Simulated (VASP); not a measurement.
# W (Im-3m) in VASP: further runs

The runs below take W through elastic constants, with PBE.

All numbers are computed with VASP 6.6.1; they aren't measurements. Logs are shortened: lines on timing, memory, paths and dates and some standing lists are left out, and cuts for length are marked.

## (1) The cell of the first run

The structure is cubic, space group Im-3m (No. 229). The conventional cell has a = 3.136 Å, b = 3.136 Å, c = 3.136 Å, α = 90.00°, β = 90.00°, γ = 90.00°. W (site symmetry m-3m) has 14 W at 2.72 to 3.14 Å within 3.6 Å.

## (2) Elastic constants, PBE

File INCAR:

```
SYSTEM = W
PREC = Accurate
ENCUT = 600
EDIFF = 1E-8
ISMEAR = -1
SIGMA = 0.15
LREAL = .FALSE.
LASPH = .TRUE.
NELM = 80
ALGO = Normal
ISIF = 3
LWAVE = .FALSE.
LCHARG = .FALSE.
GGA = PE
NBANDS = 13
IBRION = 6
NFREE = 2
POTIM = 0.015
NSW = 1
```

File KPOINTS:

```
regular mesh
0
G
  20 20 20
  0 0 0
```

File POSCAR:

```
W
1.0
   -1.5681490850      1.5681490850      1.5681490850
    1.5681490850     -1.5681490850      1.5681490850
    1.5681490850      1.5681490850     -1.5681490850
W
1
Direct
    0.0000000000      0.0000000000      0.0000000000
```

Potentials or basis: VASP PAW PBE potentials, release 64 (W_sv).

Started as:

```bash
> cat potpaw_PBE.64/W_sv/POTCAR > POTCAR
> mpirun -np 1 vasp_std > vasp.out
```

OUTCAR:

```text
SYSTEM = W
   PREC = Accurate
   ENCUT = 600
   EDIFF = 1E-8
   ISMEAR = -1
   LREAL = .FALSE.
   LASPH = .TRUE.
   NELM = 80
   ISIF = 3
   GGA = PE
   IBRION = 6
   NFREE = 2
   POTIM = 0.015
   NSW = 1

 ion  position               nearest neighbor table
   1  0.000  0.000  0.000-

  LATTYP: Found a body centered cubic cell.
 ALAT       =     3.1362981700

  Lattice vectors:

 A1 = (  -1.5681490850,   1.5681490850,   1.5681490850)
 A2 = (   1.5681490850,  -1.5681490850,   1.5681490850)
 A3 = (   1.5681490850,   1.5681490850,  -1.5681490850)

Analysis of symmetry for initial positions (statically):
=====================================================================
 Subroutine PRICEL returns:
 Original cell was already a primitive cell.

 Routine SETGRP: Setting up the symmetry group for a
 body centered cubic supercell.

 Subroutine GETGRP returns: Found 48 space group operations
 (whereof 48 operations were pure point group operations)
 out of a pool of 48 trial point group operations.

The static configuration has the point symmetry O_h .

Analysis of symmetry for dynamics (positions and initial velocities):
=====================================================================
 Subroutine PRICEL returns:
 Original cell was already a primitive cell.

 Routine SETGRP: Setting up the symmetry group for a
 body centered cubic supercell.

 Subroutine GETGRP returns: Found 48 space group operations
 (whereof 48 operations were pure point group operations)
 out of a pool of 48 trial point group operations.

The dynamic configuration has the point symmetry O_h .

 Subroutine INISYM returns: Found 48 space group operations
 (whereof 48 operations are pure point group operations),
 and found     1 'primitive' translations

----------------------------------------------------------------------------------------

                                     Primitive cell

  volume of cell :      15.4249

  direct lattice vectors                    reciprocal lattice vectors
[... 341 lines left out ...]
     12      26.4211      0.00000
     13      26.4211      0.00000
[... 354 lines left out ...]
  band No.  band energies     occupation
      1     -62.1983      2.00000
      2     -26.7852      2.00000
      3     -26.1409      2.00000
      4     -25.8782      2.00000
      5       5.4240      2.00000
      6       8.8723      2.00000
      7       9.6584      2.00000
      8      13.4023      0.00006
      9      14.8189      0.00000
     10      15.1447      0.00000
     11      26.0332      0.00000
     12      27.6902      0.00000
     13      31.7872      0.00000

 [... further k-points ...]

------------------------ aborting loop because EDIFF is reached ----------------------------------------

  FORCE on cell =-STRESS in cart. coord.  units (eV):
  Direction    XX          YY          ZZ          XY          YZ          ZX
  --------------------------------------------------------------------------------------
  -------------------------------------------------------------------------------------
  Total        1.5173002      1.5173002      1.5173002      0.0000000      0.0000000      0.0000000
  in kB      157.6013943    157.6013943    157.6013943      0.0000000      0.0000000      0.0000000
  external PRESSURE =     157.6013943 kB  Pullay stress =       0.0000000 kB
[... 16 lines left out ...]
  FREE ENERGIE OF THE ION-ELECTRON SYSTEM (eV)
  ---------------------------------------------------
  free  energy   TOTEN  =       -12.9385396295 eV

  energy  without entropy=      -12.9059208669  energy(sigma->0) =      -12.92223025

 INTERNAL STRAIN TENSORS FROM STRAINED CELLS
 ============================================

 INTERNAL STRAIN TENSOR FOR ION    1 for displacements in x,y,z  (eV/Angst):
          X           Y           Z          XY          YZ          ZX
  --------------------------------------------------------------------------------
  x    -0.00000    -0.00000     0.00000     0.00000    -0.00000     0.00000
  y    -0.00000    -0.00000     0.00000    -0.00000     0.00000    -0.00000
  z     0.00000     0.00000     0.00000     0.00000     0.00000    -0.00000

 INTERNAL STRAIN TENSORS FROM DISPLACED ATOMS
 ============================================

 INTERNAL STRAIN TENSOR FOR ION    1 for displacements in x,y,z  (eV/Angst):
          X           Y           Z          XY          YZ          ZX
  --------------------------------------------------------------------------------
  x     0.00000     0.00000     0.00000     0.00000     0.00000     0.00000
  y     0.00000     0.00000     0.00000     0.00000     0.00000     0.00000
  z     0.00000     0.00000     0.00000     0.00000     0.00000     0.00000

 Eigenvectors and eigenvalues of the dynamical matrix
 ----------------------------------------------------

   1 f/i=    0.000000 THz     0.000000 2PiTHz    0.000000 cm-1     0.000000 meV
             X         Y         Z           dx          dy          dz
      0.000000  0.000000  0.000000     1.000000    0.000000    0.000000

   2 f/i=    0.000000 THz     0.000000 2PiTHz    0.000000 cm-1     0.000000 meV
             X         Y         Z           dx          dy          dz
      0.000000  0.000000  0.000000     0.000000    1.000000    0.000000

   3 f/i=    0.000000 THz     0.000000 2PiTHz    0.000000 cm-1     0.000000 meV
             X         Y         Z           dx          dy          dz
      0.000000  0.000000  0.000000     0.000000    0.000000    1.000000

--------------------------------------------------------------------------------------------------------

 ELASTIC MODULI CONTR FROM IONIC RELAXATION (kBar)
 Direction    XX          YY          ZZ          XY          YZ          ZX
 --------------------------------------------------------------------------------
 XX           0.0000      0.0000      0.0000      0.0000      0.0000      0.0000
 YY           0.0000      0.0000      0.0000      0.0000      0.0000      0.0000
 ZZ           0.0000      0.0000      0.0000      0.0000      0.0000      0.0000
 XY           0.0000      0.0000      0.0000      0.0000      0.0000      0.0000
 YZ           0.0000      0.0000      0.0000      0.0000      0.0000      0.0000
 ZX           0.0000      0.0000      0.0000      0.0000      0.0000      0.0000
 --------------------------------------------------------------------------------

 TOTAL ELASTIC MODULI (kBar)
 Direction    XX          YY          ZZ          XY          YZ          ZX
 --------------------------------------------------------------------------------
 XX        5915.8276   2347.4252   2347.4252      0.0000     -0.0000      0.0000
 YY        2347.4252   5915.8276   2347.4252     -0.0000      0.0000      0.0000
 ZZ        2347.4252   2347.4252   5915.8276     -0.0000     -0.0000      0.0000
 XY           0.0000     -0.0000     -0.0000   1706.4588     -0.0000     -0.0000
 YZ          -0.0000      0.0000     -0.0000     -0.0000   1706.4588     -0.0000
 ZX           0.0000      0.0000      0.0000     -0.0000     -0.0000   1706.4588
 --------------------------------------------------------------------------------
```

stdout:

```text
POSCAR found type information on POSCAR W
 POSCAR found :  1 types and       1 ions
 scaLAPACK will be used
 LDA part: xc-table for (Slater+PW92), standard interpolation
 POSCAR, INCAR and KPOINTS ok, starting setup
 FFT: planning ... GRIDC
 FFT: planning ... GRID_SOFT
 FFT: planning ... GRID
 WAVECAR not read
 entering main loop
 Found     1 degrees of freedom:
 Adding 6 more for cell shape distortion
 Finite differences POTIM= 0.01500 DOF=   7
 bond charge predicted
 Finite differences progress:
 bond charge predicted
 Finite differences progress:
 bond charge predicted
 Finite differences progress:
 bond charge predicted
 Finite differences progress:
 bond charge predicted
 Finite differences progress:
 bond charge predicted
 Finite differences progress:
 bond charge predicted
 Finite differences progress:
 bond charge predicted
 Finite differences progress:
 bond charge predicted
 Finite differences progress:
 bond charge predicted
 Finite differences progress:
 bond charge predicted
 Finite differences progress:
 bond charge predicted
 Finite differences progress:
 bond charge predicted
 Finite differences progress:
 bond charge predicted
 Finite differences progress:
```

Wall time 25 min (1 thread of AMD EPYC 9R45 (Zen 5), shared host); peak memory 0.84 GiB.

What came out:

```yaml
Elastic_constants_C11_C12_C44: 607, 251, 171 GPa
Voigt_bulk_modulus: 369 GPa
```

Elastic tensor in Voigt notation (GPa, in the Cartesian axes of the cell as first typed):
```
607 251 251   0   0   0
251 607 251   0   0   0
251 251 607   0   0   0
  0   0   0 171   0   0
  0   0   0   0 171   0
  0   0   0   0   0 171
```

Clamped-ion elastic tensor (GPa):
```
607 251 251   0   0   0
251 607 251   0   0   0
251 251 607   0   0   0
  0   0   0 171   0   0
  0   0   0   0 171   0
  0   0   0   0   0 171
```

Pressure term: the cell is under a pressure of 15.8 GPa, the mean of the first three numbers on OUTCAR's first "in kB" line. That line isn't among those quoted here. With IBRION = 6, VASP's tables follow a convention in which the nine constants of the upper-left block (C11, C12, …, C33) lack the cell's pressure, while stability, moduli and sound speeds follow from the slopes of stress against strain, which include it. So 15.8 GPa was added to those nine, and the others, such as C44, are unchanged. That makes C11 607 GPa in place of 592, and the Voigt bulk modulus 369 GPa in place of 354. The table in the OUTCAR excerpt is as VASP printed it.

Caveat: the cell is under stress, which shifts elastic constants; spin-orbit coupling is left out, which moves the levels of the heavy elements.

## (3) Elastic constants, PBE

This run uses another cell than the first one, of 15.74 Å³/atom.

File INCAR:

```
ALGO = Normal ; EDIFF = 1E-8
ENCUT = 600 ; GGA = PE
IBRION = 6 ; ISIF = 3
ISMEAR = -1 ; LASPH = T
LCHARG = F ; LREAL = F
LWAVE = F ; NBANDS = 13
NELM = 60 ; NFREE = 2
NSW = 1 ; POTIM = 0.015
PREC = Accurate ; SIGMA = 0.15
```

File KPOINTS:

```
k-points
0
Gamma
  20 20 20
```

File POSCAR:

```
W
1.0
   -1.5786276041      1.5786276041      1.5786276041
    1.5786276041     -1.5786276041      1.5786276041
    1.5786276041      1.5786276041     -1.5786276041
W
1
Direct
    0.0000000000      0.0000000000      0.0000000000
```

Potentials or basis: VASP PAW PBE potentials, release 64 (W_sv).

Started as:

```bash
> cat potpaw_PBE.64/W_sv/POTCAR > POTCAR
> mpirun -np 1 vasp_std > vasp.out
```

Run time: 25 min. Hardware: 1 thread of AMD EPYC 9R45 (Zen 5), shared host; peak memory 0.86 GiB.

The run converged. Its results:

- Elastic constants C11, C12, C44: 567, 228, 160 GPa
- Voigt bulk modulus: 341 GPa

Elastic tensor in Voigt notation (GPa, in the Cartesian axes of the cell as first typed):
```
567 228 228   0   0   0
228 567 228   0   0   0
228 228 567   0   0   0
  0   0   0 160   0   0
  0   0   0   0 160   0
  0   0   0   0   0 160
```

Clamped-ion elastic tensor (GPa):
```
567 228 228   0   0   0
228 567 228   0   0   0
228 228 567   0   0   0
  0   0   0 160   0   0
  0   0   0   0 160   0
  0   0   0   0   0 160
```

Pressure term: here the cell is under a pressure of 8.7 GPa, so 8.7 GPa was added to the nine constants of the upper-left block (C11, C12, …, C33). That makes C11 567 GPa in place of 559, and the Voigt bulk modulus 341 GPa in place of 332.

Caveat: the cell is under stress, which shifts elastic constants; spin-orbit coupling is left out, which moves the levels of the heavy elements.
